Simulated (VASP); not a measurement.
Ti8H:

```xyz
9
Lattice="0.0000 4.1127 4.1127 4.1127 0.0000 4.1127 4.1127 4.1127 0.0000" Properties=species:S:1:pos:R:3 pbc="T T T"
Ti    0.0000    0.0000    0.0000
Ti    2.0563    2.0563    0.0000
Ti    2.0563    0.0000    2.0563
Ti    4.1127    2.0563    2.0563
Ti    0.0000    2.0563    2.0563
Ti    2.0563    4.1127    2.0563
Ti    2.0563    2.0563    4.1127
Ti    4.1127    4.1127    4.1127
H     2.0563    2.0563    2.0563
```

* Program: VASP 6.6.1
* Task: relaxation of cell and atoms
* Functional: PBE
* Potentials or basis: VASP PAW PBE potentials, release 64 (Ti_sv, H)
* Cutoff: 600 eV
* k mesh: 4 × 4 × 4
* Occupations: gaussian, width 0.1 eV
* Spin: no spin polarisation

At the start: pressure 0.9 GPa; volume 15.46 Å³/atom.

Problem. How do energy, volume and symmetry change on relaxing?

Solution. Over 5 steps the energy falls by 5.0 meV/atom and the volume is 15.57 Å³/atom (+0.8 %); space group Fm-3m (No. 225, to 0.1 Å) before and after.

Step by step:
```
step  energy change (eV)  largest force (eV/Å)  pressure (GPa)  volume (Å³)
   1              0.0000                0.3074            0.94       139.12
   2             -0.0241                0.1980           -0.58       140.97
   3             -0.0263                0.1539           -1.25       141.81
   4             -0.0426                0.0547           -0.46       140.73
   5             -0.0449                0.0018            0.01       140.17
```

Final structure:
```
CELL_PARAMETERS angstrom
0.00000 4.12296 4.12296
4.12296 0.00000 4.12296
4.12296 4.12296 0.00000
ATOMIC_POSITIONS crystal
Ti 0.00000 0.00000 0.00000
Ti 0.99433 0.99433 0.50567
Ti 0.99433 0.50567 0.99433
Ti 0.99433 0.50567 0.50567
Ti 0.50567 0.99433 0.99433
Ti 0.50567 0.99433 0.50567
Ti 0.50567 0.50567 0.99433
Ti 0.50000 0.50000 0.50000
H 0.25000 0.25000 0.25000
```

Time and hardware: the PBE cell relaxation behind this (9 atoms in its input) took 17 min of wall time on one MPI rank of Intel Xeon 8259CL. The command was `mpirun -np 1 vasp_std > vasp.out`. The host was shared with other jobs.
